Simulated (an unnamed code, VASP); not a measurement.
V2F: VASP beside the unnamed code

```
V F
1.0
     0.00000    3.49272    3.49272
     3.49272    0.00000    3.49272
     3.49272    3.49272    0.00000
V F
4 2
Direct
  0.12500 0.12500 0.12500
  0.62500 0.12500 0.12500
  0.12500 0.12500 0.62500
  0.12500 0.62500 0.12500
  0.50000 0.50000 0.50000
  0.75000 0.75000 0.75000
```

Alike in both runs: task relaxation of cell and atoms; functional PBE; k mesh 10 × 10 × 10; occupations gaussian, width 0.1 eV; no spin polarisation.

|  | VASP | unnamed code |
| --- | --- | --- |
| version | VASP 6.6.1 | unnamed code |
| potentials or method | VASP PAW PBE potentials, release 64 (V_sv, F) | scalar-relativistic, plane waves, PAW |
| plane-wave cutoff (eV) | 600 | 420 |
| valence electrons in the cell | 66 | 66 |

```csv
,VASP,unnamed code,unnamed code less VASP
"gap on the k mesh at the Fermi level, each at its own relaxed structure (eV)",none,none,-
relaxed volume (Å³/atom),14.20,14.20,0.000
relaxed length of the cell vector where the two differ most in proportion (Å),4.939,4.939,0.0000
```

A gap of «none» marks a metal or a gap that the smearing closes.

Noted on VASP's run: the relaxation stopped at its first step, so nothing moved.

Run times:

- unnamed code: 26 s of wall time on 1 thread of an Intel Xeon Platinum 8259CL (Skylake/Cascade Lake), started by `dft run input.yaml --threads 1 --pin off --max-ram 2560MiB --backend cpu --events-out ev --progress --plain --runs-dir out`.

Each run was timed once on a host shared with other jobs, which can slow it. The unnamed code's time covers its whole relaxation, of 2 steps. The unnamed code was a development build.
